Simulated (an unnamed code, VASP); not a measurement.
TeWSe in VASP and in the unnamed code

```
Se W Te
1.0
     3.34996    0.00000    0.00000
    -1.67498    2.90115    0.00000
     0.00000    0.00000   21.68000
Se W Te
1 1 1
Direct
  0.66667 0.33333 0.34379
  0.33333 0.66667 0.41883
  0.66667 0.33333 0.50542
```

Alike in both runs: task single point; functional PBEsol; dispersion D3(BJ); k mesh 12 × 12 × 1; occupations gaussian, width 0.04 eV; no spin polarisation.

```csv
,VASP,unnamed code
version,VASP 6.6.1,unnamed code
potentials or method,"VASP PAW PBE potentials, release 64 (Se, W_sv, Te), cutoff 400 eV","scalar-relativistic, plane waves, PAW"
valence electrons in the cell,26,46
```

```tsv
	VASP	unnamed code	unnamed code less VASP
gap on the k mesh at the Fermi level (eV)	1.50	1.50	-0.003
least direct gap on the mesh (eV)	1.61	1.62	+0.004
rms of the force components (eV/Å)	0.022	0.002	-0.0194
```

VASP's potentials were made for PBE, not for PBEsol, and the unnamed code warns of the same on its side. Atom by atom the forces differ by 0.024 eV/Å (rms over components). VASP's potentials hold 26 valence electrons a cell and the unnamed code's 46, so a difference there can come from the potentials and not from the codes. The unnamed code's warnings: xc potential rough in thin density.

Neither program's run includes spin-orbit coupling.

How long it took:

|  | VASP | unnamed code |
| --- | --- | --- |
| wall time | not given | 9.8 s |
| run on | 1 core | 2 threads |
| processor | AMD EPYC 7R43 (Zen 3) | Arm Neoverse V2 |
| launch command | `mpirun -np 1 vasp_std > vasp.out` | `dft run input.yaml --threads 2 --pin off --max-ram 5120MiB --backend cpu --events-out ev --progress --plain --runs-dir out` |

Each run was timed once on a shared host, so it is rough. A time includes anything else that the run computed. The unnamed code was a development build. These times show the scale of the cost.
